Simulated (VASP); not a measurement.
Input of a VASP 6.6.1 run:

INCAR

```
SYSTEM = VO2
PREC = Accurate
ENCUT = 600
EDIFF = 1E-6
ISMEAR = 0
SIGMA = 0.02
LREAL = .FALSE.
LASPH = .TRUE.
NELM = 200
ALGO = Normal
ISIF = 2
LWAVE = .FALSE.
LCHARG = .TRUE.
ISPIN = 2
MAGMOM = 0.95 0.95 0 0 0 0
LORBIT = 11
LMAXMIX = 4
LDAU = .TRUE.
LDAUTYPE = 2
LDAUL = 2 -1
LDAUU = 3.25 0
LDAUJ = 0 0
LDAUPRINT = 1
GGA = PE
LELF = .TRUE.
LVHAR = .TRUE.
NBANDS = 38
GGA_COMPAT = .FALSE.
```

KPOINTS

```
Automatic mesh
0
G
  6 6 10
  0 0 0
```

Contents of POSCAR:

```
VO2
1.0
    4.3822467736      0.0000000000      0.0000000000
    0.0000000000      4.3823216079      0.0000000000
    0.0000000000      0.0000000000      2.9750618817
V O
2 4
Direct
    0.0000000000      0.0000000000      0.5000000000
    0.5000000000      0.5000000000      0.0000000000
    0.2989256791      0.2989481329      0.5000000000
    0.7010743209      0.7010518671      0.5000000000
    0.2010743209      0.7989481329      0.0000000000
    0.7989256791      0.2010518671      0.0000000000
```

Potentials or basis: VASP PAW PBE potentials, release 64 (V_sv, O).

Run with:

```console
$ cat potpaw_PBE.64/V_sv/POTCAR potpaw_PBE.64/O/POTCAR > POTCAR
$ mpirun -np 1 vasp_std > vasp.out
```

(1) Predict the band gap on the k mesh.

(2) Predict the pressure.

(3) What does it give for the net moment?

Results:

(1) 1.05 eV (least direct gap 1.28 eV).

(2) 20.7 GPa.

(3) 2.00 μB per cell.

Caveat: the cell stands under pressure.

Run time: the PBE+U single point behind this (6 atoms in its input) needed 10 min on one MPI rank of Intel Xeon 8259CL. The host was shared with other jobs, which can slow a run.
